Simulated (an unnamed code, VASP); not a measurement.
## Two plane-wave programs on Sb

The input INCAR:

```
  PREC = Accurate
  ENCUT = 500
  EDIFF = 1E-7
  ISMEAR = 0
  SIGMA = 0.1
  LREAL = False
  LASPH = True
  NELM = 120
  ALGO = Normal
  ISIF = 3
  LWAVE = False
  LCHARG = False
  GGA = PS
  IBRION = 2
  NSW = 80
  EDIFFG = -0.05
  GGA_COMPAT = False
  NELMIN = 4
```

Contents of KPOINTS:

```
Automatic mesh
0
Gamma
  10 10 10
```

POSCAR

```
Sb
1.0
   -1.4070850358      1.4070850358      1.4070850358
    1.4070850358     -1.4070850358      1.4070850358
    1.4070850358      1.4070850358     -1.4070850358
Sb
1
Direct
    0.0000000000      0.0000000000      0.0000000000
```

Input for the unnamed code:

```yaml
crystal:
  lattice:
    - [-1.4070850358, 1.4070850358, 1.4070850358]
    - [1.4070850358, -1.4070850358, 1.4070850358]
    - [1.4070850358, 1.4070850358, -1.4070850358]
  atoms:
    - { symbol: Sb, position: [0.0, 0.0, 0.0] }
basis:
  ecutwfc: 420
kpoints:
  mp_grid: { grid: [10, 10, 10] }
hamiltonian:
  xc: pbesol
scf:
  occupations: { method: gaussian, width: 0.1 }
output:
  forces: true
  stress: true
  eigenvalues: true
relax:
  adjacent_minimum: "off"
  f_tol: 0.05
  max_steps: 60
  cell: { stress_tol: 0.5 }
```

Alike in both runs: task relaxation of cell and atoms; functional PBEsol; k mesh 10 × 10 × 10; occupations gaussian, width 0.1 eV; no spin polarisation.

|  | VASP | unnamed code |
| --- | --- | --- |
| version | VASP 6.6.1 | unnamed code |
| potentials or method | VASP PAW PBE potentials, release 64 (Sb), cutoff 500 eV | scalar-relativistic, plane waves, PAW |
| valence electrons in the cell | 5 | 15 |

|  | VASP | unnamed code | unnamed code less VASP |
| --- | --- | --- | --- |
| gap on the k mesh at the Fermi level, each at its own relaxed structure (eV) | none | none | - |
| relaxed volume (Å³/atom) | 26.20 | 26.19 | -0.010 |
| relaxed cell length with the largest relative difference (Å) | 3.241 | 3.240 | -0.0004 |

VASP's potentials were made for PBE, not for PBEsol. A gap of «none» marks a metal or a gap that the smearing closes. VASP's potentials hold 5 valence electrons a cell and the unnamed code's 15, so a difference there can come from the potentials and not from the codes.

Neither program's run includes spin-orbit coupling. Noted on VASP's run: the volume moved by over 15 %.

Cost of the runs:

- unnamed code: 8.4 s of wall time on 1 thread of an Arm Neoverse V2, started by `dft run input.yaml --threads 1 --pin off --max-ram 2560MiB --backend cpu --events-out ev --progress --plain --runs-dir out`.

Each run was timed once on a shared host, so it is rough. The unnamed code's time covers its whole relaxation, of 13 steps. The unnamed code was a development build.
